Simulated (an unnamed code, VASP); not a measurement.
## HfSnSe4 in VASP and in the unnamed code

```xyz
6
Lattice="4.3987 0.0000 0.0000 -2.1994 3.8094 0.0000 0.0000 0.0000 10.5190" Properties=species:S:1:pos:R:3 pbc="T T T"
Hf    0.0000    0.0000    0.0000
Sn    0.0000    0.0000    5.2595
Se    0.0000    0.0000    7.3820
Se    0.0000    0.0000    3.1370
Se    0.0000    2.5396    0.0000
Se    2.1994    1.2698    0.0000
```

Alike in both runs: task relaxation of cell and atoms; functional PBE; k mesh 6 × 6 × 2; occupations gaussian, width 0.1 eV; no spin polarisation.

|  | VASP | unnamed code |
| --- | --- | --- |
| version | VASP 6.6.1 | unnamed code |
| potentials or method | VASP PAW PBE potentials, release 64 (Hf_pv, Sn_d, Se) | scalar-relativistic, plane waves, PAW |
| plane-wave cutoff (eV) | 600 | 420 |
| valence electrons in the cell | 48 | 104 |

The unnamed code gave:

| Quantity | Value |
| --- | --- |
| gap on the k mesh at the Fermi level, each at its own relaxed structure (eV) | none |
| relaxed volume (Å³/atom) | 35.54 |
| relaxed length of the cell vector where the two differ most in proportion (Å) | 10.351 |

Q: Which values does VASP return?

A: gap on the k mesh at the Fermi level, each at its own relaxed structure (eV): none; relaxed volume (Å³/atom): 35.43; relaxed length of the cell vector where the two differ most in proportion (Å): 10.335.

A gap of «none» marks a metal or a gap that the smearing closes. VASP's potentials hold 48 valence electrons a cell and the unnamed code's 104, so a difference there can come from the potentials and not from the codes.

Neither program's run includes spin-orbit coupling. Noted on VASP's run: the volume moved by over 15 %.

Cost of the runs:

- unnamed code: 75 s of wall time on 1 thread of an Intel Xeon at 2.7 GHz, started by `dft run input.yaml --threads 1 --pin off --max-ram 2560MiB --backend cpu --events-out ev --progress --plain --runs-dir out`.

Each time is that of a single run on a host shared with other jobs, which can slow it. The unnamed code's time covers its whole relaxation, of 7 steps. The unnamed code was a development build. These times show the scale of the cost.
